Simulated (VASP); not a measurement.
# AlIn3As4 (P-43m) in VASP: a series of runs

AlIn3As4 is run at these levels: PBE; tasks: single point, relaxation of cell and atoms.

Program: VASP 6.6.1. These are calculated values, not measurements. Logs are shortened: lines on timing, memory, paths and dates and some standing lists are left out, and cuts for length are marked.

## (1) The cell of the first run

The structure is cubic, space group P-43m (No. 215). The conventional cell has a = 6.064 Å, b = 6.064 Å, c = 6.064 Å, α = 90.00°, β = 90.00°, γ = 90.00°. Within 3.3 Å of Al (site symmetry -43m) lie 4 As at 2.51 Å. In (site symmetry -42m) has 4 As at 2.67 Å within 3.5 Å. As (site symmetry 3m) has 1 Al at 2.51 Å and 3 In at 2.67 Å within 3.3 Å.

## (2) Single point, PBE

File INCAR:

```
  ALGO = Fast
  EDIFF = 1E-7
  ENCUT = 520
  GGA = PE
  ISIF = 2
  ISMEAR = 0
  LASPH = T
  LCHARG = F
  LREAL = F
  LWAVE = F
  NBANDS = 41
  NELM = 80
  PREC = Accurate
  SIGMA = 0.1
```

File KPOINTS:

```
k-points
0
Gamma
  6 6 6
```

File POSCAR:

```
AlIn3As4
1.0
    6.0641743000      0.0000000000      0.0000000000
    0.0000000000      6.0641743000      0.0000000000
    0.0000000000      0.0000000000      6.0641743000
Al In As
1 3 4
Direct
    0.5000000000      0.5000000000      0.5000000000
    0.0000000000      0.0000000000      0.5000000000
    0.0000000000      0.5000000000      0.0000000000
    0.5000000000      0.0000000000      0.0000000000
    0.2610400000      0.2610400000      0.2610400000
    0.2610400000      0.7389600000      0.7389600000
    0.7389600000      0.2610400000      0.7389600000
    0.7389600000      0.7389600000      0.2610400000
```

Potentials or basis: VASP PAW PBE potentials, release 64 (Al, In_d, As).

Command:

```console
> cat potpaw_PBE.64/Al/POTCAR potpaw_PBE.64/In_d/POTCAR potpaw_PBE.64/As/POTCAR > POTCAR
> mpirun -np 1 vasp_std > vasp.out
```

OUTCAR:

```text
EDIFF = 1E-7
   ENCUT = 520
   GGA = PE
   ISIF = 2
   ISMEAR = 0
   LASPH = T
   LREAL = F
   NELM = 80
   PREC = Accurate

 ion  position               nearest neighbor table
   1  0.500  0.500  0.500-   5 2.51   6 2.51   7 2.51   8 2.51
   2  0.000  0.000  0.500-   5 2.67   6 2.67   7 2.67   8 2.67
   3  0.000  0.500  0.000-   5 2.67   6 2.67   7 2.67   8 2.67
   4  0.500  0.000  0.000-   5 2.67   6 2.67   7 2.67   8 2.67
   5  0.261  0.261  0.261-   1 2.51   2 2.67   3 2.67   4 2.67
   6  0.261  0.739  0.739-   1 2.51   2 2.67   3 2.67   4 2.67
   7  0.739  0.261  0.739-   1 2.51   2 2.67   3 2.67   4 2.67
   8  0.739  0.739  0.261-   1 2.51   2 2.67   3 2.67   4 2.67

  LATTYP: Found a simple cubic cell.
 ALAT       =     6.0641743000

  Lattice vectors:

 A1 = (   6.0641743000,   0.0000000000,   0.0000000000)
 A2 = (   0.0000000000,   6.0641743000,   0.0000000000)
 A3 = (   0.0000000000,   0.0000000000,   6.0641743000)

Analysis of symmetry for initial positions (statically):
=====================================================================
 Subroutine PRICEL returns:
 Original cell was already a primitive cell.

 Routine SETGRP: Setting up the symmetry group for a
 simple cubic supercell.

 Subroutine GETGRP returns: Found 24 space group operations
 (whereof 24 operations were pure point group operations)
 out of a pool of 48 trial point group operations.

The static configuration has the point symmetry T_d .

Analysis of symmetry for dynamics (positions and initial velocities):
=====================================================================
 Subroutine PRICEL returns:
 Original cell was already a primitive cell.

 Routine SETGRP: Setting up the symmetry group for a
 simple cubic supercell.

 Subroutine GETGRP returns: Found 24 space group operations
 (whereof 24 operations were pure point group operations)
 out of a pool of 48 trial point group operations.

The dynamic configuration has the point symmetry T_d .

 Subroutine INISYM returns: Found 24 space group operations
 (whereof 24 operations are pure point group operations),
 and found     1 'primitive' translations

----------------------------------------------------------------------------------------

                                     Primitive cell

  volume of cell :     223.0052

  direct lattice vectors                    reciprocal lattice vectors
     6.064174300  0.000000000  0.000000000     0.164902912  0.000000000  0.000000000
     0.000000000  6.064174300  0.000000000     0.000000000  0.164902912  0.000000000
     0.000000000  0.000000000  6.064174300     0.000000000  0.000000000  0.164902912

  length of vectors
     6.064174300  6.064174300  6.064174300     0.164902912  0.164902912  0.164902912

  position of ions in fractional coordinates (direct lattice)
     0.500000000  0.500000000  0.500000000
     0.000000000  0.000000000  0.500000000
     0.000000000  0.500000000  0.000000000
     0.500000000  0.000000000  0.000000000
     0.261040000  0.261040000  0.261040000
     0.261040000  0.738960000  0.738960000
     0.738960000  0.261040000  0.738960000
     0.738960000  0.738960000  0.261040000

  ion indices of the primitive-cell ions
   primitive index   ion index
                 1           1
                 2           2
                 3           3
                 4           4
                 5           5
                 6           6
                 7           7
                 8           8

----------------------------------------------------------------------------------------

 KPOINTS: k-points

Automatic generation of k-mesh.
 Grid dimensions read from file:
 generate k-points for:    6    6    6

 Generating k-lattice:

  Cartesian coordinates                     Fractional coordinates (reciprocal lattice)
     0.027483819  0.000000000  0.000000000     0.166666667  0.000000000  0.000000000
     0.000000000  0.027483819  0.000000000     0.000000000  0.166666667  0.000000000
     0.000000000  0.000000000  0.027483819     0.000000000  0.000000000  0.166666667

  Length of vectors
     0.027483819  0.027483819  0.027483819

  Shift w.r.t. Gamma in fractional coordinates (k-lattice)
     0.000000000  0.000000000  0.000000000

 Subroutine IBZKPT returns following result:
 ===========================================

 Found     20 irreducible k-points:

 Following reciprocal coordinates:
            Coordinates               Weight
  0.000000  0.000000  0.000000      1.000000
  0.166667  0.000000  0.000000      6.000000
  0.333333  0.000000  0.000000      6.000000
  0.500000  0.000000  0.000000      3.000000
  0.166667  0.166667  0.000000     12.000000
  0.333333  0.166667  0.000000     24.000000
[... 12 lines left out ...]
  0.500000  0.500000  0.333333      6.000000
  0.500000  0.500000  0.500000      1.000000
   k-points           NKPTS =     20   k-points in BZ     NKDIM =     20   number of bands    NBANDS=     41
   number of dos      NEDOS =    301   number of ions     NIONS =      8
   total plane-waves  NPLWV = 110592
   dimension x,y,z NGX =    48 NGY =   48 NGZ =   48
   dimension x,y,z NGXF=    96 NGYF=   96 NGZF=   96
   ions per type =               1   3   4
   NGX,Y,Z   is equivalent  to a cutoff of  13.16, 13.16, 13.16 a.u.
   NGXF,Y,Z  is equivalent  to a cutoff of  26.32, 26.32, 26.32 a.u.
 SYSTEM =  unknown system
   PREC   = accura    normal or accurate (medium, high low for compatibility)
   ISTART =      0    job   : 0-new  1-cont  2-samecut
   ICHARG =      2    charge: 1-file 2-atom 10-const
   ISPIN  =      1    spin polarized calculation?
   LNONCOLLINEAR =      F non collinear calculations
   LSORBIT =      F    spin-orbit coupling
   LASPH  =      T    aspherical Exc in radial PAW
   ENCUT  =  520.0 eV  38.22 Ry    6.18 a.u.  11.28 11.28 11.28*2*pi/ulx,y,z
   NELM   =     80;   NELMIN=  2; NELMDL= -5     # of ELM steps
   EDIFF  = 0.1E-06   stopping-criterion for ELM
   LREAL  =      F    real-space projection
   EDIFFG = 0.1E-05   stopping-criterion for IOM
   NSW    =      0    number of steps for IOM
   IBRION =     -1    ionic relax: 0-MD 1-quasi-New 2-CG
   NFREE  =      0    steps in history (QN), initial steepest desc. (CG)
   ISIF   =      2    stress and relaxation
   ISYM   =      2    0-nonsym 1-usesym 2-fastsym
   POTIM  = 0.5000    time-step for ionic-motion
   TEBEG  =    0.0;   TEEND  =   0.0 temperature during run
   PSTRESS=    0.0 pullay stress
   NELECT =      62.0000    total number of electrons
   NUPDOWN=      -1.0000    fix difference up-down
   EMIN   =  10.00;   EMAX   =-10.00  energy-range for DOS
   EFERMI =   0.00;   METHOD = LEGACY
   ISMEAR =     0;   SIGMA  =   0.10  broadening in eV -4-tet -1-fermi 0-gaus
   EFERMI_NEDOS =   21; number of points for ismear=-14 and -15
   IALGO  =     68    algorithm
   IMIX   =      4    mixing-type and parameters
     AMIX     =   0.40;   BMIX     =  1.00
     AMIX_MAG =   1.60;   BMIX_MAG =  1.00
  volume/ion in A,a.u.               =      27.88       188.11
  Fermi-wavevector in a.u.,A,eV,Ry     =   1.068482  2.019137 15.533131  1.141653
  Thomas-Fermi vector in A             =   2.204131
   LORBIT       =      0    0 simple, 1 ext, 2 COOP (PROOUT), +10 PAW based schemes
   GGA     = PE    functional components
   LHFCALC =     F    Hartree Fock is set to
   AEXX    =    0.0000 exact exchange contribution
   IVDW    =     0    specifies the selected vdW correction
   LEPSILON=     F    determine dielectric tensor
   LRPA    =     F    only Hartree local field effects (RPA)
 non-spin polarized calculation
 RMM-DIIS sequential band-by-band and
 Gauss-broadening in eV      SIGMA  =   0.10
  energy-cutoff  :      520.00
  volume of cell :      223.01
 maximum number of plane-waves:      6031
 NGX is ok and might be reduce to    48

 number of electron      62.0000029 magnetization

 Free energy of the ion-electron system (eV)
  ---------------------------------------------------
  ext. energy  EPLUGINS =         0.00000000
  ---------------------------------------------------
  free energy    TOTEN  =       -32.46104516 eV

  energy without entropy =      -32.45989037  energy(sigma->0) =      -32.46046776

 E-fermi :   3.8871     XC(G=0):  -8.8596

 val. band max:        3.8398157901   @ k =   0.0000   0.0000   0.0000
 cond. band min:       4.8263135115   @ k =   0.5000   0.5000   0.5000
 fundamental gap:      0.9864977214
 Fermi energy:         3.8871139657

 k-point     1 :       0.0000    0.0000    0.0000
  band No.  band energies     occupation
      1     -10.4623      2.00000
      2     -10.4623      2.00000
      3     -10.4623      2.00000
      4     -10.3263      2.00000
      5     -10.3263      2.00000
      6     -10.3263      2.00000
[... 33 lines left out ...]
     40       7.8353      0.00000
     41       7.8353      0.00000

 k-point     2 :       0.1667    0.0000    0.0000
  band No.  band energies     occupation
      1     -10.4585      2.00000
      2     -10.4585      2.00000
      3     -10.4573      2.00000
      4     -10.3341      2.00000
      5     -10.3259      2.00000
      6     -10.3259      2.00000
[... 33 lines left out ...]
     40       8.1873      0.00000
     41       8.1873      0.00000

 k-point     3 :       0.3333    0.0000    0.0000
  band No.  band energies     occupation
      1     -10.4502      2.00000
      2     -10.4502      2.00000
      3     -10.4450      2.00000
      4     -10.3516      2.00000
      5     -10.3236      2.00000
      6     -10.3236      2.00000
[... 699 lines left out ...]
      2     -10.4101      2.00000
      3     -10.4098      2.00000
      4     -10.4098      2.00000
      5     -10.3257      2.00000
      6     -10.3257      2.00000
[... 33 lines left out ...]
     40       8.4375      0.00000
     41       8.7744      0.00000

 k-point    20 :       0.5000    0.5000    0.5000
  band No.  band energies     occupation
      1     -10.4638      2.00000
      2     -10.4104      2.00000
      3     -10.4104      2.00000
      4     -10.4104      2.00000
      5     -10.3269      2.00000
      6     -10.3269      2.00000
[... 33 lines left out ...]
     40       8.4282      0.00000
     41       8.8121      0.00000

------------------------ aborting loop because EDIFF is reached ----------------------------------------

  FORCE on cell =-STRESS in cart. coord.  units (eV):
  Direction    XX          YY          ZZ          XY          YZ          ZX
  --------------------------------------------------------------------------------------
  -------------------------------------------------------------------------------------
  Total        0.1789846      0.1789846      0.1789846     -0.0000000     -0.0000000      0.0000000
  in kB        1.2859122      1.2859122      1.2859122     -0.0000000     -0.0000000      0.0000000
  external PRESSURE =       1.2859122 kB  Pullay stress =       0.0000000 kB

 VOLUME and BASIS-vectors are now :
 -----------------------------------------------------------------------------
  energy-cutoff  :      520.00
  volume of cell :      223.01
      direct lattice vectors                 reciprocal lattice vectors
     6.064174300  0.000000000  0.000000000     0.164902912  0.000000000  0.000000000
     0.000000000  6.064174300  0.000000000     0.000000000  0.164902912  0.000000000
     0.000000000  0.000000000  6.064174300     0.000000000  0.000000000  0.164902912

 POSITION                                       TOTAL-FORCE (eV/Angst)
 -----------------------------------------------------------------------------------
      3.03209      3.03209      3.03209         0.000000     -0.000000     -0.000000
      0.00000      0.00000      3.03209         0.000000     -0.000000     -0.000000
      0.00000      3.03209      0.00000         0.000000     -0.000000     -0.000000
      3.03209      0.00000      0.00000         0.000000     -0.000000     -0.000000
      1.58299      1.58299      1.58299         0.001431      0.001431      0.001431
      1.58299      4.48118      4.48118         0.001431     -0.001431     -0.001431
      4.48118      1.58299      4.48118        -0.001431      0.001431     -0.001431
      4.48118      4.48118      1.58299        -0.001431     -0.001431      0.001431
 -----------------------------------------------------------------------------------
    total drift:                                0.000000      0.000000     -0.000000

  FREE ENERGIE OF THE ION-ELECTRON SYSTEM (eV)
  ---------------------------------------------------
  free  energy   TOTEN  =       -32.4610451607 eV

  energy  without entropy=      -32.4598903676  energy(sigma->0) =      -32.46046776
```

It took 6.7 min on 1 thread of Oxide Virtual Turin-like, shared host; peak memory 0.4 GiB.

What came out:

| Item | Value |
| --- | --- |
| Free energy | -32.4610 eV |
| Pressure | 0.1 GPa |
| Band gap on the k mesh | 0.03 eV |

Forces on the atoms (eV/Å):
```
Al   0.000  0.000  0.000
In   0.000  0.000  0.000
In   0.000  0.000  0.000
In   0.000  0.000  0.000
As   0.001  0.001  0.001
As   0.001 -0.001 -0.001
As  -0.001  0.001 -0.001
As  -0.001 -0.001  0.001
```

Caveat: the smearing spreads over this small gap; semilocal functionals underestimate gaps, and a narrow one can read as zero; spin-orbit coupling is left out, which moves the levels of the heavy elements.

## (3) Relaxation of cell and atoms, PBE

File INCAR:

```
PREC = Accurate ; ENCUT = 600
EDIFF = 1E-7 ; ISMEAR = 0
SIGMA = 0.1 ; LREAL = F
LASPH = T ; NELM = 100
ALGO = Fast ; ISIF = 3
LWAVE = F ; LCHARG = F
GGA = PE ; IBRION = 2
NSW = 100 ; EDIFFG = -0.01
```

File KPOINTS:

```
regular mesh
0
Gamma
  6 6 6
```

POSCAR is that of step 2.

Potentials or basis: VASP PAW PBE potentials, release 64 (Al, In_d, As).

Command:

```console
> cat potpaw_PBE.64/Al/POTCAR potpaw_PBE.64/In_d/POTCAR potpaw_PBE.64/As/POTCAR > POTCAR
> mpirun -np 1 vasp_std > vasp.out
```

It took 9.6 min on 1 thread of Oxide Virtual Turin-like, shared host; peak memory 0.42 GiB.

It converged, with:

```
Free energy                           : -32.4613 eV
Relaxed volume                        : 27.95 Å³/atom
Relaxed cell                          : a = 6.070 Å, b = 6.070 Å, c = 6.070 Å, α = 90.00°, β = 90.00°, γ = 90.00°
Space group after relaxing (to 0.1 Å) : P-43m (No. 215)
Energy gained by relaxing             : 0.0 meV/atom
Ionic steps                           : 2
Pressure after relaxing               : 0.0 GPa
Band gap on the k mesh                : 0.02 eV
```

The path:
| step | energy change (eV) | largest force (eV/Å) | pressure (GPa) | volume (Å³) |
| --- | --- | --- | --- | --- |
| 1 | 0.0000 | 0.0027 | 0.11 | 223.01 |
| 2 | -0.0002 | 0.0002 | -0.03 | 223.64 |

Final structure:
```yaml
crystal:
  lattice:
    - [6.06990, 0.00000, 0.00000]
    - [0.00000, 6.06990, 0.00000]
    - [0.00000, 0.00000, 6.06990]
  atoms:
    - { symbol: Al, position: [0.50000, 0.50000, 0.50000] }
    - { symbol: In, position: [0.00000, 0.00000, 0.50000] }
    - { symbol: In, position: [0.00000, 0.50000, 0.00000] }
    - { symbol: In, position: [0.50000, 0.00000, 0.00000] }
    - { symbol: As, position: [0.26105, 0.26105, 0.26105] }
    - { symbol: As, position: [0.26105, 0.73895, 0.73895] }
    - { symbol: As, position: [0.73895, 0.26105, 0.73895] }
    - { symbol: As, position: [0.73895, 0.73895, 0.26105] }
```

Levels at points of the mesh, in eV from the valence-band top:
| k point | band 29 | band 30 | band 31 | band 32 | band 33 | band 34 |
| --- | --- | --- | --- | --- | --- | --- |
| (0.00, 0.00, 0.00) | 0.00 | 0.00 | 0.00 | 0.02 | 1.73 | 1.73 |
| (0.50, 0.00, 0.00) | -1.38 | -1.07 | -1.07 | 2.28 | 2.41 | 2.74 |
| (0.50, 0.50, 0.00) | -1.03 | -0.92 | -0.53 | 2.25 | 2.84 | 2.84 |
| (0.50, 0.50, 0.50) | -0.69 | -0.63 | -0.63 | 1.01 | 1.01 | 1.01 |

Caveat: the smearing spreads over this small gap; semilocal functionals underestimate gaps, and a narrow one can read as zero; spin-orbit coupling is left out, which moves the levels of the heavy elements.

The gap in the log of VASP goes by the Fermi energy; the results here count the filled bands.